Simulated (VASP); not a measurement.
# GaAs (F-43m) in VASP: a series of runs, part 2 of 2

VASP 6.6.1.

## 4. Single point, PBE

Contents of INCAR:

```
PREC = Accurate
ENCUT = 500
EDIFF = 1E-6
ISMEAR = 0
SIGMA = 0.02
LREAL = F
LASPH = T
NELM = 120
ALGO = Normal
ISIF = 2
LWAVE = F
LCHARG = F
GGA = PE
NBANDS = 16
GGA_COMPAT = F
```

Contents of KPOINTS:

```
regular mesh
0
Gamma
  8 8 8
```

Contents of POSCAR:

```
GaAs
1.0
    0.0000000000      2.8268500000      2.8268500000
    2.8268500000      0.0000000000      2.8268500000
    2.8268500000      2.8268500000      0.0000000000
Ga As
1 1
Direct
    0.0000000000      0.0000000000      0.0000000000
    0.2500000000      0.2500000000      0.2500000000
```

Potentials or basis: VASP PAW PBE potentials, release 64 (Ga_d, As).

Command:

```
$ cat potpaw_PBE.64/Ga_d/POTCAR potpaw_PBE.64/As/POTCAR > POTCAR
$ mpirun -np 1 vasp_std > vasp.out
```

OUTCAR:

```text
PREC = Accurate
   ENCUT = 500
   EDIFF = 1E-6
   ISMEAR = 0
   LREAL = F
   LASPH = T
   NELM = 120
   ISIF = 2
   GGA = PE

 ion  position               nearest neighbor table
   1  0.000  0.000  0.000-   2 2.45   2 2.45   2 2.45   2 2.45
   2  0.250  0.250  0.250-   1 2.45   1 2.45   1 2.45   1 2.45

  LATTYP: Found a face centered cubic cell.
 ALAT       =     5.6537000000

  Lattice vectors:

 A1 = (   0.0000000000,   2.8268500000,   2.8268500000)
 A2 = (   2.8268500000,   0.0000000000,   2.8268500000)
 A3 = (   2.8268500000,   2.8268500000,   0.0000000000)

Analysis of symmetry for initial positions (statically):
=====================================================================
 Subroutine PRICEL returns:
 Original cell was already a primitive cell.

 Routine SETGRP: Setting up the symmetry group for a
 face centered cubic supercell.

 Subroutine GETGRP returns: Found 24 space group operations
 (whereof 24 operations were pure point group operations)
 out of a pool of 48 trial point group operations.

The static configuration has the point symmetry T_d .

Analysis of symmetry for dynamics (positions and initial velocities):
=====================================================================
 Subroutine PRICEL returns:
 Original cell was already a primitive cell.

 Routine SETGRP: Setting up the symmetry group for a
 face centered cubic supercell.

 Subroutine GETGRP returns: Found 24 space group operations
 (whereof 24 operations were pure point group operations)
 out of a pool of 48 trial point group operations.

The dynamic configuration has the point symmetry T_d .

 Subroutine INISYM returns: Found 24 space group operations
 (whereof 24 operations are pure point group operations),
 and found     1 'primitive' translations

----------------------------------------------------------------------------------------

                                     Primitive cell

  volume of cell :      45.1792

  direct lattice vectors                    reciprocal lattice vectors
     0.000000000  2.826850000  2.826850000    -0.176875321  0.176875321  0.176875321
     2.826850000  0.000000000  2.826850000     0.176875321 -0.176875321  0.176875321
     2.826850000  2.826850000  0.000000000     0.176875321  0.176875321 -0.176875321

  length of vectors
     3.997769609  3.997769609  3.997769609     0.306357042  0.306357042  0.306357042

  position of ions in fractional coordinates (direct lattice)
     0.000000000  0.000000000  0.000000000
     0.250000000  0.250000000  0.250000000

  ion indices of the primitive-cell ions
   primitive index   ion index
                 1           1
                 2           2

----------------------------------------------------------------------------------------

 KPOINTS: regular mesh

Automatic generation of k-mesh.
 Grid dimensions read from file:
 generate k-points for:    8    8    8

 Generating k-lattice:

  Cartesian coordinates                     Fractional coordinates (reciprocal lattice)
    -0.022109415  0.022109415  0.022109415     0.125000000  0.000000000  0.000000000
     0.022109415 -0.022109415  0.022109415     0.000000000  0.125000000  0.000000000
     0.022109415  0.022109415 -0.022109415     0.000000000  0.000000000  0.125000000

  Length of vectors
     0.038294630  0.038294630  0.038294630

  Shift w.r.t. Gamma in fractional coordinates (k-lattice)
     0.000000000  0.000000000  0.000000000

 Subroutine IBZKPT returns following result:
 ===========================================

 Found     29 irreducible k-points:

 Following reciprocal coordinates:
            Coordinates               Weight
  0.000000  0.000000  0.000000      1.000000
  0.125000  0.000000  0.000000      8.000000
  0.250000  0.000000  0.000000      8.000000
  0.375000  0.000000  0.000000      8.000000
  0.500000  0.000000  0.000000      4.000000
  0.125000  0.125000  0.000000      6.000000
[... 16 lines left out ...]
  0.500000  0.250000  0.125000     48.000000
 -0.375000  0.250000  0.125000     24.000000
 [... further k-points ...]
   k-points           NKPTS =     29   k-points in BZ     NKDIM =     29   number of bands    NBANDS=     16
   number of dos      NEDOS =    301   number of ions     NIONS =      2
   total plane-waves  NPLWV =  27000
   dimension x,y,z NGX =    30 NGY =   30 NGZ =   30
   dimension x,y,z NGXF=    60 NGYF=   60 NGZF=   60
   ions per type =               1   1
   NGX,Y,Z   is equivalent  to a cutoff of  12.48, 12.48, 12.48 a.u.
   NGXF,Y,Z  is equivalent  to a cutoff of  24.95, 24.95, 24.95 a.u.
 SYSTEM =  unknown system
   PREC   = accura    normal or accurate (medium, high low for compatibility)
   ISTART =      0    job   : 0-new  1-cont  2-samecut
   ICHARG =      2    charge: 1-file 2-atom 10-const
   ISPIN  =      1    spin polarized calculation?
   LNONCOLLINEAR =      F non collinear calculations
   LSORBIT =      F    spin-orbit coupling
   LASPH  =      T    aspherical Exc in radial PAW
   ENCUT  =  500.0 eV  36.75 Ry    6.06 a.u.   7.29  7.29  7.29*2*pi/ulx,y,z
   NELM   =    120;   NELMIN=  2; NELMDL= -5     # of ELM steps
   EDIFF  = 0.1E-05   stopping-criterion for ELM
   LREAL  =      F    real-space projection
   EDIFFG = 0.1E-04   stopping-criterion for IOM
   NSW    =      0    number of steps for IOM
   IBRION =     -1    ionic relax: 0-MD 1-quasi-New 2-CG
   NFREE  =      0    steps in history (QN), initial steepest desc. (CG)
   ISIF   =      2    stress and relaxation
   ISYM   =      2    0-nonsym 1-usesym 2-fastsym
   POTIM  = 0.5000    time-step for ionic-motion
   TEBEG  =    0.0;   TEEND  =   0.0 temperature during run
   PSTRESS=    0.0 pullay stress
   NELECT =      18.0000    total number of electrons
   NUPDOWN=      -1.0000    fix difference up-down
   EMIN   =  10.00;   EMAX   =-10.00  energy-range for DOS
   EFERMI =   0.00;   METHOD = LEGACY
   ISMEAR =     0;   SIGMA  =   0.02  broadening in eV -4-tet -1-fermi 0-gaus
   EFERMI_NEDOS =   21; number of points for ismear=-14 and -15
   IALGO  =     38    algorithm
   IMIX   =      4    mixing-type and parameters
     AMIX     =   0.40;   BMIX     =  1.00
     AMIX_MAG =   1.60;   BMIX_MAG =  1.00
  volume/ion in A,a.u.               =      22.59       152.44
  Fermi-wavevector in a.u.,A,eV,Ry     =   1.204628  2.276417 19.743799  1.451128
  Thomas-Fermi vector in A             =   2.340347
   LORBIT       =      0    0 simple, 1 ext, 2 COOP (PROOUT), +10 PAW based schemes
   GGA     = PE    functional components
   LHFCALC =     F    Hartree Fock is set to
   AEXX    =    0.0000 exact exchange contribution
   IVDW    =     0    specifies the selected vdW correction
   LEPSILON=     F    determine dielectric tensor
   LRPA    =     F    only Hartree local field effects (RPA)
 non-spin polarized calculation
 Gauss-broadening in eV      SIGMA  =   0.02
  energy-cutoff  :      500.00
  volume of cell :       45.18
 maximum number of plane-waves:      1174
 NGX is ok and might be reduce to    30

 number of electron      17.9999995 magnetization

 Free energy of the ion-electron system (eV)
  ---------------------------------------------------
  ext. energy  EPLUGINS =         0.00000000
  ---------------------------------------------------
  free energy    TOTEN  =        -8.24701038 eV

  energy without entropy =       -8.24701038  energy(sigma->0) =       -8.24701038

 E-fermi :   4.0419     XC(G=0):  -9.5875

 val. band max:        3.9328703792   @ k =   0.0000   0.0000   0.0000
 cond. band min:       4.4528441917   @ k =   0.0000   0.0000   0.0000
 fundamental gap:      0.5199738124
 Fermi energy:         4.0419339839

 k-point     1 :       0.0000    0.0000    0.0000
  band No.  band energies     occupation
      1     -10.8762      2.00000
      2     -10.8762      2.00000
      3     -10.8762      2.00000
      4     -10.7971      2.00000
      5     -10.7971      2.00000
      6      -8.7928      2.00000
[... 8 lines left out ...]
     15      14.0549      0.00000
     16      14.0549      0.00000
[... 419 lines left out ...]
 k-point    24 :      -0.3750    0.2500    0.1250
  band No.  band energies     occupation
      1     -10.9640      2.00000
      2     -10.8514      2.00000
      3     -10.8439      2.00000
      4     -10.8014      2.00000
      5     -10.7936      2.00000
      6      -6.6855      2.00000
[... 8 lines left out ...]
     15      15.5475      0.00000
     16      16.0690      0.00000

 [... further k-points ...]

------------------------ aborting loop because EDIFF is reached ----------------------------------------

  FORCE on cell =-STRESS in cart. coord.  units (eV):
  Direction    XX          YY          ZZ          XY          YZ          ZX
  --------------------------------------------------------------------------------------
  -------------------------------------------------------------------------------------
  Total        0.9689972      0.9689972      0.9689972      0.0000000     -0.0000000     -0.0000000
  in kB       34.3632971     34.3632971     34.3632971      0.0000000     -0.0000000     -0.0000000
  external PRESSURE =      34.3632971 kB  Pullay stress =       0.0000000 kB

 VOLUME and BASIS-vectors are now :
 -----------------------------------------------------------------------------
  energy-cutoff  :      500.00
  volume of cell :       45.18
      direct lattice vectors                 reciprocal lattice vectors
     0.000000000  2.826850000  2.826850000    -0.176875321  0.176875321  0.176875321
     2.826850000  0.000000000  2.826850000     0.176875321 -0.176875321  0.176875321
     2.826850000  2.826850000  0.000000000     0.176875321  0.176875321 -0.176875321

 POSITION                                       TOTAL-FORCE (eV/Angst)
 -----------------------------------------------------------------------------------
      0.00000      0.00000      0.00000         0.000000      0.000000      0.000000
      1.41342      1.41342      1.41342        -0.000000      0.000000     -0.000000
 -----------------------------------------------------------------------------------
    total drift:                               -0.000000     -0.000000     -0.000000

  FREE ENERGIE OF THE ION-ELECTRON SYSTEM (eV)
  ---------------------------------------------------
  free  energy   TOTEN  =        -8.2470103787 eV

  energy  without entropy=       -8.2470103787  energy(sigma->0) =       -8.24701038
```

stdout:

```text
POSCAR found type information on POSCAR GaAs
 POSCAR found :  2 types and       2 ions
 scaLAPACK will be used
 LDA part: xc-table for (Slater+PW92), standard interpolation
 POSCAR, INCAR and KPOINTS ok, starting setup
 FFT: planning ... GRIDC
 FFT: planning ... GRID_SOFT
 FFT: planning ... GRID
 WAVECAR not read
 entering main loop
```

Run time: 18 s. Hardware: 1 thread of Intel Xeon 8481C, shared host; peak memory 0.17 GiB.

What came out:

```
Free energy            : -8.2470 eV
Pressure               : 3.4 GPa
Band gap on the k mesh : 0.52 eV
```

Caveat: the cell stands under pressure; semilocal functionals underestimate gaps, and a narrow one can read as zero. PBE gaps usually lie below the measured ones, often by a third to a half.

## 5. The runs side by side

| k mesh | gap on the mesh (eV) | pressure (GPa) |
| --- | --- | --- |
| 18 × 18 × 18 | 0.52 | 3.5 |
| 6 × 6 × 6 | 0.52 | 3.4 |
| 8 × 8 × 8 | 0.52 | 3.4 |

Alike in all rows: task single point; level PBE; potentials or basis VASP PAW PBE potentials, release 64 (Ga_d, As); no spin polarisation; cell as given; cutoff (eV) 500; smearing gaussian 0.02 eV.

Caveats: the cell stands under pressure; semilocal functionals underestimate gaps, and a narrow one can read as zero.

Total energies depend on the potentials used, so only differences within one code and one set of settings carry meaning.
